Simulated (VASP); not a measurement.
# GaN (Cm) in VASP: further runs, part 2 of 2

VASP 6.6.1. Earlier steps stand in the parts before.

### 4 Single point, r2SCAN

Input file POSCAR:

```
GaN
1.0
    2.2535006075     -2.2535006075      0.0000000000
    2.2535006075      0.0000000000     -2.2535006075
   12.7696865425      7.1361603738      7.1361603738
Ga N
6 6
Direct
    0.6146131933      0.6146131933      0.0624666667
   -0.7464701400     -0.7464701400      0.8958000000
    0.1423965267      0.1423965267      0.2291333333
    0.1979631933      0.1979631933      0.5624666667
   -0.3298201400     -0.3298201400      0.3958000000
   -0.2742534733     -0.2742534733      0.7291333333
    0.3021256933      0.3021256933      0.4374666667
    0.7743423600      0.7743423600      0.2708000000
   -0.1700909733     -0.1700909733      0.6041333333
   -0.1145243067     -0.1145243067      0.9374666667
   -0.6423076400     -0.6423076400      0.7708000000
    0.2465590267      0.2465590267      0.1041333333
```

Input file INCAR.step1:

```
SYSTEM = GaN
  PREC = Accurate
  ENCUT = 520
  ISMEAR = 0
  SIGMA = 0.05
  LREAL = .FALSE.
  LASPH = .TRUE.
  NELM = 60
  NBANDS = 66
  GGA = PE
  ALGO = Normal
  EDIFF = 1E-4
  LWAVE = .TRUE.
  LCHARG = .FALSE.
```

Input file INCAR.step2:

```
SYSTEM = GaN
  PREC = Accurate
  ENCUT = 520
  EDIFF = 1E-6
  ISMEAR = 0
  SIGMA = 0.05
  LREAL = .FALSE.
  LASPH = .TRUE.
  NELM = 60
  ALGO = Normal
  ISIF = 2
  LWAVE = .FALSE.
  LCHARG = .TRUE.
  METAGGA = R2SCAN
  LMIXTAU = .TRUE.
  LELF = .TRUE.
  LVHAR = .TRUE.
  NBANDS = 66
  ISTART = 1
```

Input file KPOINTS:

```
regular mesh
0
G
  10 10 2
  0 0 0
```

Potentials or basis: VASP PAW PBE potentials, release 64 (Ga_d, N).

The run is started by

```console
$ cat potpaw_PBE.64/Ga_d/POTCAR potpaw_PBE.64/N/POTCAR > POTCAR
$ cp INCAR.step1 INCAR
$ mpirun -np 1 vasp_std > vasp.out
$ cp INCAR.step2 INCAR
$ mpirun -np 1 vasp_std > vasp.out
```

OUTCAR:

```text
SYSTEM = GaN
   PREC = Accurate
   ENCUT = 520
   EDIFF = 1E-6
   ISMEAR = 0
   LREAL = .FALSE.
   LASPH = .TRUE.
   NELM = 60
   ISIF = 2
   METAGGA = R2SCAN
   ISTART = 1

 ion  position               nearest neighbor table
   1  0.615  0.615  0.062-  12 1.95  12 1.95  12 1.95  10 2.16
   2  0.254  0.254  0.896-  11 1.95  10 1.95  10 1.95  10 1.95
   3  0.142  0.142  0.229-  12 1.95   8 1.95   8 1.95   8 1.95
   4  0.198  0.198  0.562-   9 1.95   9 1.95   9 1.95   7 1.95
   5  0.670  0.670  0.396-   8 1.95   7 1.95   7 1.95   7 1.95
   6  0.726  0.726  0.729-   9 1.95  11 1.95  11 1.95  11 1.95
   7  0.302  0.302  0.437-   4 1.95   5 1.95   5 1.95   5 1.95
   8  0.774  0.774  0.271-   5 1.95   3 1.95   3 1.95   3 1.95
   9  0.830  0.830  0.604-   4 1.95   4 1.95   4 1.95   6 1.95
  10  0.885  0.885  0.937-   2 1.95   2 1.95   2 1.95   1 2.16
  11  0.358  0.358  0.771-   2 1.95   6 1.95   6 1.95   6 1.95
  12  0.247  0.247  0.104-   1 1.95   1 1.95   1 1.95   3 1.95

[... 219 lines left out ...]
      5     -10.8147      2.00000
      6     -10.5468      2.00000
[... 1645 lines left out ...]
     65      13.8015      0.00000
     66      14.1364      0.00000

 [... further k-points ...]

------------------------ aborting loop because EDIFF is reached ----------------------------------------

  FORCE on cell =-STRESS in cart. coord.  units (eV):
  Direction    XX          YY          ZZ          XY          YZ          ZX
  --------------------------------------------------------------------------------------
  -------------------------------------------------------------------------------------
  Total        0.1193162     -1.4915123     -1.4915123      1.4436061     -2.3044199      1.4436640
  in kB        1.3920533    -17.4013576    -17.4013576     16.8424402    -26.8854872     16.8431159
  external PRESSURE =     -11.1368873 kB  Pullay stress =       0.0000000 kB

 VOLUME and BASIS-vectors are now :
 -----------------------------------------------------------------------------
  energy-cutoff  :      520.00
  volume of cell :      137.33
      direct lattice vectors                 reciprocal lattice vectors
     2.253500607 -2.253500607  0.000000000     0.117102993 -0.326651047  0.117102993
     2.253500607  0.000000000 -2.253500607     0.117102993  0.117102993 -0.326651047
    12.769686543  7.136160374  7.136160374     0.036979503  0.036979503  0.036979503

 POSITION                                       TOTAL-FORCE (eV/Angst)
 -----------------------------------------------------------------------------------
      3.56774     -0.93926     -0.93926         0.496428     -0.800940     -0.800940
     12.58174      5.82124      5.82124         0.063071     -0.175818     -0.175818
      3.56774      1.31424      1.31424         0.083884      0.068088      0.068088
      8.07474      3.56774      3.56774         0.072198      0.062442      0.062442
      8.07474      1.31424      1.31424         0.050365      0.058510      0.058510
     12.58174      3.56774      3.56774         0.075465      0.052158      0.052158
      6.94799      2.44099      2.44099        -0.059028     -0.057652     -0.057652
      6.94799      0.18749      0.18749        -0.030653     -0.060784     -0.060784
     11.45499      2.44099      2.44099        -0.066173     -0.058365     -0.058365
     15.96200      4.69449      4.69449        -0.561126      0.965358      0.965358
     11.45499      4.69449      4.69449        -0.167097     -0.037668     -0.037668
      2.44099      0.18749      0.18749         0.042665     -0.015328     -0.015328
 -----------------------------------------------------------------------------------
    total drift:                               -0.021248     -0.017451     -0.017451

  FREE ENERGIE OF THE ION-ELECTRON SYSTEM (eV)
  ---------------------------------------------------
  free  energy   TOTEN  =      -130.7400898324 eV

  energy  without entropy=     -130.7400898324  energy(sigma->0) =     -130.74008983
```

OUTCAR.step1:

```text
SYSTEM = GaN
   PREC = Accurate
   ENCUT = 520
   ISMEAR = 0
   LREAL = .FALSE.
   LASPH = .TRUE.
   NELM = 60
[... 1918 lines left out ...]
     15.96200      4.69449      4.69449        -0.482758      0.920246      0.920246
     11.45499      4.69449      4.69449        -0.165478     -0.036778     -0.036778
      2.44099      0.18749      0.18749         0.041836     -0.014677     -0.014677
 -----------------------------------------------------------------------------------
    total drift:                               -0.002033     -0.000568     -0.000568

  FREE ENERGIE OF THE ION-ELECTRON SYSTEM (eV)
  ---------------------------------------------------
  free  energy   TOTEN  =       -72.2697107390 eV

  energy  without entropy=      -72.2697107390  energy(sigma->0) =      -72.26971074
```

OSZICAR.step1:

```text
N       E                     dE             d eps       ncg     rms          rms(c)
DAV:   1     0.141253430399E+04    0.14125E+04   -0.46260E+04  9030   0.306E+03
DAV:   2     0.253201594880E+03   -0.11593E+04   -0.11007E+04  8216   0.824E+02
DAV:   3    -0.522798962755E+02   -0.30548E+03   -0.29179E+03  9982   0.261E+02
DAV:   4    -0.824080774837E+02   -0.30128E+02   -0.29648E+02  9798   0.851E+01
DAV:   5    -0.842355197595E+02   -0.18274E+01   -0.18205E+01 11536   0.218E+01    0.188E+01
DAV:   6    -0.717448668486E+02    0.12491E+02   -0.41429E+01 14672   0.595E+01    0.509E+00
DAV:   7    -0.723433557315E+02   -0.59849E+00   -0.75252E+00  9528   0.126E+01    0.475E+00
DAV:   8    -0.722828328455E+02    0.60523E-01   -0.54753E-01 12444   0.106E+01    0.173E+00
DAV:   9    -0.722682810601E+02    0.14552E-01   -0.13766E-01 11308   0.493E+00    0.598E-01
DAV:  10    -0.722693730756E+02   -0.10920E-02   -0.31434E-02 10424   0.176E+00    0.325E-01
DAV:  11    -0.722693960533E+02   -0.22978E-04   -0.64024E-03 11616   0.132E+00    0.109E-01
DAV:  12    -0.722696498942E+02   -0.25384E-03   -0.25243E-03 12624   0.508E-01    0.551E-02
DAV:  13    -0.722697107390E+02   -0.60845E-04   -0.75210E-04  8992   0.248E-01
   1 F= -.72269711E+02 E0= -.72269711E+02  d E =-.102995E-15
```

It took 44 min on 1 thread of AMD EPYC 7R43 (Zen 3), shared host; peak memory 0.49 GiB.

Results:

| Quantity | Value |
| --- | --- |
| Free energy | -130.7401 eV |
| Pressure | -1.1 GPa |
| Largest force | 1.476 eV/Å |
| Band gap on the k mesh | 1.86 eV, direct |

Forces on the atoms (eV/Å):
```
Ga   0.496 -0.801 -0.801
Ga   0.063 -0.176 -0.176
Ga   0.084  0.068  0.068
Ga   0.072  0.062  0.062
Ga   0.050  0.059  0.059
Ga   0.075  0.052  0.052
N   -0.059 -0.058 -0.058
N   -0.031 -0.061 -0.061
N   -0.066 -0.058 -0.058
N   -0.561  0.965  0.965
N   -0.167 -0.038 -0.038
N    0.043 -0.015 -0.015
```

Caveat: the PAW data sets were made with another functional, which shifts forces and pressure a little. r2SCAN opens gaps a little over a GGA but as a rule still falls short of measured ones.

### 5 Summary

| cell | gap on the mesh (eV) | pressure (GPa) | largest force (eV/Å) |
| --- | --- | --- | --- |
| a = 3.187, b = 3.187, c = 15.941 Å, angles 79.9, 79.9, 60.0°, 12 atoms | 1.67 | -1.5 | 0.80 |
| a = 3.187, b = 3.187, c = 15.674 Å, angles 85.6, 85.6, 60.0°, 12 atoms | 1.29 | -0.3 | 1.21 |
| a = 3.187, b = 3.187, c = 16.276 Å, angles 75.8, 75.8, 60.0°, 12 atoms | 1.86 | -1.1 | 1.48 |

Alike in all rows: task single point; level r2SCAN; potentials or basis VASP PAW PBE potentials, release 64 (Ga_d, N); no spin polarisation; k mesh 10 × 10 × 2; cutoff (eV) 520; smearing gaussian 0.05 eV.

Caveats: the PAW data sets were made with another functional, which shifts forces and pressure a little.

Absolute energies hang on the potentials; compare differences alone.
